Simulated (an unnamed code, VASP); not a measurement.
# Be in VASP and in the unnamed code

Contents of INCAR:

```
SYSTEM = Be
ALGO = Normal ; EDIFF = 1E-7
EDIFFG = -0.01 ; ENCUT = 600
GGA = PE ; IBRION = 2
ISIF = 3 ; ISMEAR = 0
LASPH = .TRUE. ; LCHARG = .FALSE.
LREAL = .FALSE. ; LWAVE = .FALSE.
NELM = 60 ; NSW = 100
PREC = Accurate ; SIGMA = 0.1
```

Contents of KPOINTS:

```
k-points
0
G
  26 26 20
  0 0 0
```

The input POSCAR:

```
Be
1.0
    2.0185319672      0.0000000000      0.0000000000
    0.0000000000      2.0185319672      0.0000000000
    0.0000000000      0.0000000000      2.6805212063
Be
1
Direct
    0.5000000000      0.5000000000      0.5000000000
```

Input for the unnamed code:

```yaml
crystal:
  lattice:
    - [2.0185319672, 0.0, 0.0]
    - [0.0, 2.0185319672, 0.0]
    - [0.0, 0.0, 2.6805212063]
  atoms:
    - { symbol: Be, position: [0.5, 0.5, 0.5] }
basis:
  ecutwfc: 420
kpoints:
  mp_grid: { grid: [26, 26, 20] }
hamiltonian:
  xc: pbe
scf:
  occupations: { method: gaussian, width: 0.1 }
output:
  forces: true
  stress: true
  eigenvalues: true
relax:
  adjacent_minimum: "off"
  f_tol: 0.01
  max_steps: 80
  cell: { stress_tol: 0.05 }
```

Alike in both runs: task relaxation of cell and atoms; functional PBE; k mesh 26 × 26 × 20; occupations gaussian, width 0.1 eV; no spin polarisation.

|  | VASP | unnamed code |
| --- | --- | --- |
| version | VASP 6.6.1 | unnamed code |
| potentials or method | VASP PAW PBE potentials, release 64 (Be) | scalar-relativistic, plane waves, PAW |
| plane-wave cutoff (eV) | 600 | 420 |
| valence electrons in the cell | 2 | 2 |

|  | VASP | unnamed code | unnamed code less VASP |
| --- | --- | --- | --- |
| gap on the k mesh at the Fermi level, each at its own relaxed structure (eV) | none | none | - |
| relaxed volume (Å³/atom) | 10.89 | 10.87 | -0.013 |
| relaxed length of the cell vector where the two differ most in proportion (Å) | 2.022 | 2.021 | -0.0011 |

A gap of «none» marks a metal or a gap that the smearing closes.

Cost of the runs:

- unnamed code: 10 s of wall time on 1 thread of an AMD EPYC 9R45 (Zen 5), started by `dft run input.yaml --threads 1 --pin off --max-ram 2048MiB --backend cpu --events-out ev --progress --plain --runs-dir out`.

Each run was timed once on a host shared with other jobs, which can slow it. The unnamed code's time covers its whole relaxation, of 4 steps. The unnamed code was a development build.
